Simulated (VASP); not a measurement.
Input of a VASP 6.6.1 run:

File INCAR:

```
PREC = Accurate ; ENCUT = 500
EDIFF = 1E-7 ; ISMEAR = 0
SIGMA = 0.02 ; LREAL = F
LASPH = T ; NELM = 120
ALGO = Normal ; ISIF = 3
LWAVE = F ; LCHARG = F
GGA = PS ; IBRION = 2
NSW = 80 ; EDIFFG = -0.015
GGA_COMPAT = F ; NELMIN = 4
KPAR = 4
```

Contents of KPOINTS:

```
Automatic mesh
0
Gamma
  6 6 6
```

File POSCAR:

```
HfS2
1.0
    0.0000000000      0.0000000000     -5.9322072272
   -3.5937429762      6.2245454242      0.0000000000
    7.1874859524     -0.0000000001      0.0000000000
Hf S
4 8
Direct
    0.0000000000      0.5000000000      0.5000000000
    0.0000000000      0.0000000000      0.5000000000
    0.0000000000      0.5000000000      0.0000000000
    0.0000000000      0.0000000000      0.0000000000
    0.2441100835      0.1666666667      0.3333333333
    0.2441100835      0.6666666667      0.3333333333
    0.2441100835      0.1666666667      0.8333333333
    0.2441100835      0.6666666667      0.8333333333
    0.7558899165      0.3333333333      0.1666666667
    0.7558899165      0.8333333333      0.1666666667
    0.7558899165      0.3333333333      0.6666666667
    0.7558899165      0.8333333333      0.6666666667
```

Potentials or basis: VASP PAW PBE potentials, release 64 (Hf_pv, S).

Launch:

```console
$ cat potpaw_PBE.64/Hf_pv/POTCAR potpaw_PBE.64/S/POTCAR > POTCAR
$ mpirun -np 4 vasp_std > vasp.out
```

Task: Estimate the space group after relaxing (to 0.1 Å).

Result: P-3m1 (No. 164).

Task: Estimate the band gap on the k mesh.

Result: 0.95 eV.

Step by step:
```
step  energy change (eV)  largest force (eV/Å)  pressure (GPa)  volume (Å³)
   1              0.0000                0.0447           -0.44       265.40
   2              0.0013                0.0889            0.61       263.05
   3             -0.0016                0.0118            0.00       264.39
```

Caveat: the PAW data sets were made with another functional, which shifts forces and pressure a little; spin-orbit coupling is left out, which moves the levels of the heavy elements; this functional lacks dispersion, which binds layers or chains, so the pressure and a relaxed spacing across them are unreliable. A k mesh can miss the band edges.

Run time: the PBEsol cell relaxation behind this (12 atoms in its input) took 9.1 min on 4 MPI ranks of virtual AMD Turin. The host was shared, so the time is rough.
